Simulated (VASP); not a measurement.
# CoSi (P2_13) in VASP: a series of runs

CoSi is run at these levels: PBEsol; tasks: single point.

Program: VASP 6.6.1. These are calculated values, not measurements. Logs are shortened: lines on timing, memory, paths and dates and some standing lists are left out, and cuts for length are marked.

## (1) The cell of the first run

Symmetry: P2_13, No. 198, cubic system. Conventional cell: a = 4.386 Å, b = 4.386 Å, c = 4.386 Å, α = 90.00°, β = 90.00°, γ = 90.00°. Within 3.1 Å of Co (site symmetry 3) lie 7 Si at 2.34 to 2.36 Å and 6 Co at 2.71 Å. Si (site symmetry 3) has 7 Co at 2.34 to 2.36 Å and 6 Si at 2.71 Å within 3.1 Å.

## (2) Single point, PBEsol (atoms displaced along a vibrational mode)

INCAR reads:

```
SYSTEM = CoSi
  PREC = Accurate
  ENCUT = 520
  EDIFF = 1E-6
  ISMEAR = 0
  SIGMA = 0.15
  LREAL = .FALSE.
  LASPH = .TRUE.
  NELM = 80
  ALGO = Normal
  ISIF = 2
  LWAVE = .FALSE.
  LCHARG = .FALSE.
  GGA = PS
  NBANDS = 36
```

KPOINTS reads:

```
regular mesh
0
G
  10 10 10
  0 0 0
```

POSCAR reads:

```
CoSi
1.0
    4.3858255181      0.0000000000      0.0000000000
    0.0000000000      4.3858255181      0.0000000000
    0.0000000000      0.0000000000      4.3858255181
Co Si
4 4
Direct
    0.1535430791      0.1535430791      0.1535430791
    0.3464569209      0.8464569209      0.6535430791
    0.6535430791      0.3464569209      0.8464569209
    0.8464569209      0.6535430791      0.3464569209
    0.8439158986      0.8439158986      0.8439158986
    0.6560841014      0.1560841014      0.3439158986
    0.3439158986      0.6560841014      0.1560841014
    0.1560841014      0.3439158986      0.6560841014
```

Potentials or basis: VASP PAW PBE potentials, release 64 (Co, Si).

Started as:

```
> cat potpaw_PBE.64/Co/POTCAR potpaw_PBE.64/Si/POTCAR > POTCAR
> mpirun -np 1 vasp_std > vasp.out
```

OUTCAR:

```text
SYSTEM = CoSi
   PREC = Accurate
   ENCUT = 520
   EDIFF = 1E-6
   ISMEAR = 0
   LREAL = .FALSE.
   LASPH = .TRUE.
   NELM = 80
   ISIF = 2
   GGA = PS

 ion  position               nearest neighbor table
   1  0.154  0.154  0.154-   6 2.34   7 2.34   8 2.34   5 2.35   7 2.36   8 2.36   6 2.36   3 2.71
                             4 2.71   2 2.71   2 2.71   4 2.71   3 2.71
   2  0.346  0.846  0.654-   5 2.34   7 2.34   8 2.34   6 2.35   7 2.36   8 2.36   5 2.36   1 2.71
                             1 2.71   3 2.71   3 2.71   4 2.71   4 2.71
   3  0.654  0.346  0.846-   5 2.34   6 2.34   8 2.34   7 2.35   8 2.36   6 2.36   5 2.36   1 2.71
                             4 2.71   2 2.71   2 2.71   4 2.71   1 2.71
   4  0.846  0.654  0.346-   5 2.34   6 2.34   7 2.34   8 2.35   6 2.36   5 2.36   7 2.36   1 2.71
                             3 2.71   2 2.71   1 2.71   2 2.71   3 2.71
   5  0.844  0.844  0.844-   2 2.34   3 2.34   4 2.34   1 2.35   3 2.36   4 2.36   2 2.36   6 2.71
                             7 2.71   8 2.71   6 2.71   8 2.71   7 2.71
   6  0.656  0.156  0.344-   1 2.34   3 2.34   4 2.34   2 2.35   3 2.36   4 2.36   1 2.36   8 2.71
                             5 2.71   5 2.71   7 2.71   7 2.71   8 2.71
   7  0.344  0.656  0.156-   1 2.34   2 2.34   4 2.34   3 2.35   4 2.36   2 2.36   1 2.36   8 2.71
                             5 2.71   8 2.71   6 2.71   6 2.71   5 2.71
   8  0.156  0.344  0.656-   1 2.34   2 2.34   3 2.34   4 2.35   2 2.36   1 2.36   3 2.36   7 2.71
                             5 2.71   7 2.71   5 2.71   6 2.71   6 2.71

  LATTYP: Found a simple cubic cell.
 ALAT       =     4.3858255181

  Lattice vectors:

 A1 = (   4.3858255181,   0.0000000000,   0.0000000000)
 A2 = (   0.0000000000,   4.3858255181,   0.0000000000)
 A3 = (   0.0000000000,   0.0000000000,   4.3858255181)

Analysis of symmetry for initial positions (statically):
=====================================================================
 Subroutine PRICEL returns:
 Original cell was already a primitive cell.

 Routine SETGRP: Setting up the symmetry group for a
 simple cubic supercell.

 Subroutine GETGRP returns: Found 12 space group operations
 (whereof  3 operations were pure point group operations)
 out of a pool of 48 trial point group operations.

The static configuration has the point symmetry C_3 .
 The point group associated with its full space group is T   .

Analysis of symmetry for dynamics (positions and initial velocities):
=====================================================================
 Subroutine PRICEL returns:
 Original cell was already a primitive cell.

 Routine SETGRP: Setting up the symmetry group for a
 simple cubic supercell.

 Subroutine GETGRP returns: Found 12 space group operations
 (whereof  3 operations were pure point group operations)
 out of a pool of 48 trial point group operations.

The dynamic configuration has the point symmetry C_3 .
 The point group associated with its full space group is T   .

 Subroutine INISYM returns: Found 12 space group operations
 (whereof  3 operations are pure point group operations),
 and found     1 'primitive' translations

----------------------------------------------------------------------------------------

                                     Primitive cell

  volume of cell :      84.3634

  direct lattice vectors                    reciprocal lattice vectors
     4.385825518  0.000000000  0.000000000     0.228007246  0.000000000  0.000000000
     0.000000000  4.385825518  0.000000000     0.000000000  0.228007246  0.000000000
     0.000000000  0.000000000  4.385825518     0.000000000  0.000000000  0.228007246

  length of vectors
     4.385825518  4.385825518  4.385825518     0.228007246  0.228007246  0.228007246

  position of ions in fractional coordinates (direct lattice)
     0.153543079  0.153543079  0.153543079
     0.346456921  0.846456921  0.653543079
     0.653543079  0.346456921  0.846456921
     0.846456921  0.653543079  0.346456921
     0.843915899  0.843915899  0.843915899
     0.656084101  0.156084101  0.343915899
     0.343915899  0.656084101  0.156084101
     0.156084101  0.343915899  0.656084101

  ion indices of the primitive-cell ions
   primitive index   ion index
                 1           1
                 2           2
                 3           3
                 4           4
                 5           5
                 6           6
                 7           7
                 8           8

----------------------------------------------------------------------------------------

 KPOINTS: regular mesh

Automatic generation of k-mesh.
 Grid dimensions read from file:
 generate k-points for:   10   10   10

 Generating k-lattice:

  Cartesian coordinates                     Fractional coordinates (reciprocal lattice)
     0.022800725  0.000000000  0.000000000     0.100000000  0.000000000  0.000000000
     0.000000000  0.022800725  0.000000000     0.000000000  0.100000000  0.000000000
     0.000000000  0.000000000  0.022800725     0.000000000  0.000000000  0.100000000

  Length of vectors
     0.022800725  0.022800725  0.022800725

  Shift w.r.t. Gamma in fractional coordinates (k-lattice)
     0.000000000  0.000000000  0.000000000

 Subroutine IBZKPT returns following result:
 ===========================================

 Found     76 irreducible k-points:

 Following reciprocal coordinates:
            Coordinates               Weight
  0.000000  0.000000  0.000000      1.000000
  0.100000  0.000000  0.000000      6.000000
  0.200000  0.000000  0.000000      6.000000
  0.300000  0.000000  0.000000      6.000000
  0.400000  0.000000  0.000000      6.000000
  0.500000  0.000000  0.000000      3.000000
[... 16 lines left out ...]
  0.300000  0.300000  0.000000     12.000000
  0.400000  0.300000  0.000000     12.000000
 [... further k-points ...]
   k-points           NKPTS =     76   k-points in BZ     NKDIM =     76   number of bands    NBANDS=     36
   number of dos      NEDOS =    301   number of ions     NIONS =      8
   total plane-waves  NPLWV =  46656
   dimension x,y,z NGX =    36 NGY =   36 NGZ =   36
   dimension x,y,z NGXF=    72 NGYF=   72 NGZF=   72
   ions per type =               4   4
   NGX,Y,Z   is equivalent  to a cutoff of  13.65, 13.65, 13.65 a.u.
   NGXF,Y,Z  is equivalent  to a cutoff of  27.29, 27.29, 27.29 a.u.
 SYSTEM =  CoSi
   PREC   = accura    normal or accurate (medium, high low for compatibility)
   ISTART =      0    job   : 0-new  1-cont  2-samecut
   ICHARG =      2    charge: 1-file 2-atom 10-const
   ISPIN  =      1    spin polarized calculation?
   LNONCOLLINEAR =      F non collinear calculations
   LSORBIT =      F    spin-orbit coupling
   LASPH  =      T    aspherical Exc in radial PAW
   ENCUT  =  520.0 eV  38.22 Ry    6.18 a.u.   8.15  8.15  8.15*2*pi/ulx,y,z
   NELM   =     80;   NELMIN=  2; NELMDL= -5     # of ELM steps
   EDIFF  = 0.1E-05   stopping-criterion for ELM
   LREAL  =      F    real-space projection
   EDIFFG = 0.1E-04   stopping-criterion for IOM
   NSW    =      0    number of steps for IOM
   IBRION =     -1    ionic relax: 0-MD 1-quasi-New 2-CG
   NFREE  =      0    steps in history (QN), initial steepest desc. (CG)
   ISIF   =      2    stress and relaxation
   ISYM   =      2    0-nonsym 1-usesym 2-fastsym
   POTIM  = 0.5000    time-step for ionic-motion
   TEBEG  =    0.0;   TEEND  =   0.0 temperature during run
   PSTRESS=    0.0 pullay stress
   NELECT =      52.0000    total number of electrons
   NUPDOWN=      -1.0000    fix difference up-down
   EMIN   =  10.00;   EMAX   =-10.00  energy-range for DOS
   EFERMI =   0.00;   METHOD = LEGACY
   ISMEAR =     0;   SIGMA  =   0.15  broadening in eV -4-tet -1-fermi 0-gaus
   EFERMI_NEDOS =   21; number of points for ismear=-14 and -15
   IALGO  =     38    algorithm
   IMIX   =      4    mixing-type and parameters
     AMIX     =   0.40;   BMIX     =  1.00
     AMIX_MAG =   1.60;   BMIX_MAG =  1.00
  volume/ion in A,a.u.               =      10.55        71.16
  Fermi-wavevector in a.u.,A,eV,Ry     =   1.393236  2.632834 26.410347  1.941106
  Thomas-Fermi vector in A             =   2.516901
   LORBIT       =      0    0 simple, 1 ext, 2 COOP (PROOUT), +10 PAW based schemes
   GGA     = PS    functional components
   LHFCALC =     F    Hartree Fock is set to
   AEXX    =    0.0000 exact exchange contribution
   IVDW    =     0    specifies the selected vdW correction
   LEPSILON=     F    determine dielectric tensor
   LRPA    =     F    only Hartree local field effects (RPA)
 non-spin polarized calculation
 Gauss-broadening in eV      SIGMA  =   0.15
  energy-cutoff  :      520.00
  volume of cell :       84.36
 maximum number of plane-waves:      2301
 NGX is ok and might be reduce to    36
   NGX = 17   NGY = 17   NGZ = 17

 number of electron      52.0000038 magnetization

 Free energy of the ion-electron system (eV)
  ---------------------------------------------------
  ext. energy  EPLUGINS =         0.00000000
  ---------------------------------------------------
  free energy    TOTEN  =       -59.76598440 eV

  energy without entropy =      -59.75056361  energy(sigma->0) =      -59.75827401

 E-fermi :  12.4456     XC(G=0): -13.1309

 val. band max:       12.4148534633   @ k =   0.0000   0.0000   0.0000
 cond. band min:      12.4654631043   @ k =   0.5000   0.4000   0.4000
 fundamental gap:      0.0506096410
 Fermi energy:        12.4456092076

 k-point     1 :       0.0000    0.0000    0.0000
  band No.  band energies     occupation
      1      -1.4582      2.00000
      2       4.1425      2.00000
      3       4.1425      2.00000
      4       4.1425      2.00000
      5       6.8061      2.00000
      6       6.8061      2.00000
[... 28 lines left out ...]
     35      16.1754      0.00000
     36      17.1995      0.00000
[... 866 lines left out ...]
      6       6.8248      2.00000
[... 28 lines left out ...]
     35      17.1452      0.00000
     36      18.5920      0.00000

 [... further k-points ...]

------------------------ aborting loop because EDIFF is reached ----------------------------------------

  FORCE on cell =-STRESS in cart. coord.  units (eV):
  Direction    XX          YY          ZZ          XY          YZ          ZX
  --------------------------------------------------------------------------------------
  -------------------------------------------------------------------------------------
  Total       -0.1191336     -0.1191336     -0.1191336      0.0000000      0.0000000      0.0000000
  in kB       -2.2625110     -2.2625110     -2.2625110      0.0000000      0.0000000      0.0000000
  external PRESSURE =      -2.2625110 kB  Pullay stress =       0.0000000 kB

 VOLUME and BASIS-vectors are now :
 -----------------------------------------------------------------------------
  energy-cutoff  :      520.00
  volume of cell :       84.36
      direct lattice vectors                 reciprocal lattice vectors
     4.385825518  0.000000000  0.000000000     0.228007246  0.000000000  0.000000000
     0.000000000  4.385825518  0.000000000     0.000000000  0.228007246  0.000000000
     0.000000000  0.000000000  4.385825518     0.000000000  0.000000000  0.228007246

 POSITION                                       TOTAL-FORCE (eV/Angst)
 -----------------------------------------------------------------------------------
      0.67341      0.67341      0.67341        -0.324971     -0.324971     -0.324971
      1.51950      3.71241      2.86633         0.324971      0.324971     -0.324971
      2.86633      1.51950      3.71241        -0.324971      0.324971      0.324971
      3.71241      2.86633      1.51950         0.324971     -0.324971      0.324971
      3.70127      3.70127      3.70127        -0.034169     -0.034169     -0.034169
      2.87747      0.68456      1.50836         0.034169      0.034169     -0.034169
      1.50836      2.87747      0.68456        -0.034169      0.034169      0.034169
      0.68456      1.50836      2.87747         0.034169     -0.034169      0.034169
 -----------------------------------------------------------------------------------
    total drift:                                0.000000      0.000000      0.000000

  FREE ENERGIE OF THE ION-ELECTRON SYSTEM (eV)
  ---------------------------------------------------
  free  energy   TOTEN  =       -59.7659844040 eV

  energy  without entropy=      -59.7505636082  energy(sigma->0) =      -59.75827401
```

Wall time 2.2 min (1 thread of AMD EPYC 9R45 (Zen 5), shared host); peak memory 0.29 GiB.

Results:

* Free energy: -59.7660 eV
* Pressure: -0.2 GPa
* Largest force: 0.563 eV/Å
* Band gap on the k mesh: zero (bands 26 and 27 overlap by 0.24 eV)

Forces on the atoms (eV/Å):
```
Co  -0.325 -0.325 -0.325
Co   0.325  0.325 -0.325
Co  -0.325  0.325  0.325
Co   0.325 -0.325  0.325
Si  -0.034 -0.034 -0.034
Si   0.034  0.034 -0.034
Si  -0.034  0.034  0.034
Si   0.034 -0.034  0.034
```

Caveat: the cell differs from its parent crystal (atoms displaced along a vibrational mode); the PAW data sets were made with another functional, which shifts forces and pressure a little; the run has no spin polarisation. Spin polarisation is off, so any magnetic state and its effect on volume and gap are missing.

## (3) Single point, PBEsol (atoms displaced along a vibrational mode)

INCAR reads:

```
ALGO = Normal ; EDIFF = 1E-6
ENCUT = 520 ; GGA = PS
ISIF = 2 ; ISMEAR = 0
LASPH = True ; LCHARG = True
LELF = True ; LREAL = False
LVHAR = True ; LWAVE = False
NBANDS = 36 ; NELM = 60
PREC = Accurate ; SIGMA = 0.15
```

KPOINTS reads:

```
k-points
0
Gamma
  10 10 10
```

POSCAR reads:

```
CoSi
1.0
    4.3858255181      0.0000000000      0.0000000000
    0.0000000000      4.3858255181      0.0000000000
    0.0000000000      0.0000000000      4.3858255181
Co Si
4 4
Direct
    0.1416954750      0.1416954750      0.1416954750
    0.3583045250      0.8583045250      0.6416954750
    0.6416954750      0.3583045250      0.8583045250
    0.8583045250      0.6416954750      0.3583045250
    0.8430353257      0.8430353257      0.8430353257
    0.6569646743      0.1569646743      0.3430353257
    0.3430353257      0.6569646743      0.1569646743
    0.1569646743      0.3430353257      0.6569646743
```

Potentials or basis: VASP PAW PBE potentials, release 64 (Co, Si).

Started as:

```
> cat potpaw_PBE.64/Co/POTCAR potpaw_PBE.64/Si/POTCAR > POTCAR
> mpirun -np 1 vasp_std > vasp.out
```

It took 2.7 min on 1 thread of AMD EPYC 9R45 (Zen 5), shared host; peak memory 0.29 GiB.

Results (log left out):

| Quantity | Value |
| --- | --- |
| Free energy | -59.8149 eV |
| Pressure | 0.9 GPa |
| Largest force | 0.268 eV/Å |
| Band gap on the k mesh | zero (bands 26 and 27 overlap by 0.22 eV) |

Forces on the atoms (eV/Å):
```
Co   0.155  0.155  0.155
Co  -0.155 -0.155  0.155
Co   0.155 -0.155 -0.155
Co  -0.155  0.155 -0.155
Si  -0.002 -0.002 -0.002
Si   0.002  0.002 -0.002
Si  -0.002  0.002  0.002
Si   0.002 -0.002  0.002
```

Levels at points of the mesh, in eV from the Fermi level:
```csv
k point,band 23,band 24,band 25,band 26,band 27,band 28,band 29,band 30
"(0.00, 0.00, 0.00)",-0.85,-0.85,-0.05,-0.05,-0.05,2.60,2.60,2.60
"(0.50, 0.00, 0.00)",-0.74,-0.74,-0.54,-0.54,1.00,1.00,1.54,1.54
"(0.50, 0.50, 0.00)",-1.10,-1.10,-0.08,-0.08,0.57,0.57,2.09,2.09
"(0.50, 0.50, 0.50)",-1.33,-1.33,-0.27,-0.27,-0.27,-0.27,5.55,5.55
```

Caveat: the cell differs from its parent crystal (atoms displaced along a vibrational mode); the PAW data sets were made with another functional, which shifts forces and pressure a little; the run has no spin polarisation.

[end of part 1 of 2]

The gap in the log of VASP goes by the Fermi energy; the results here count the filled bands.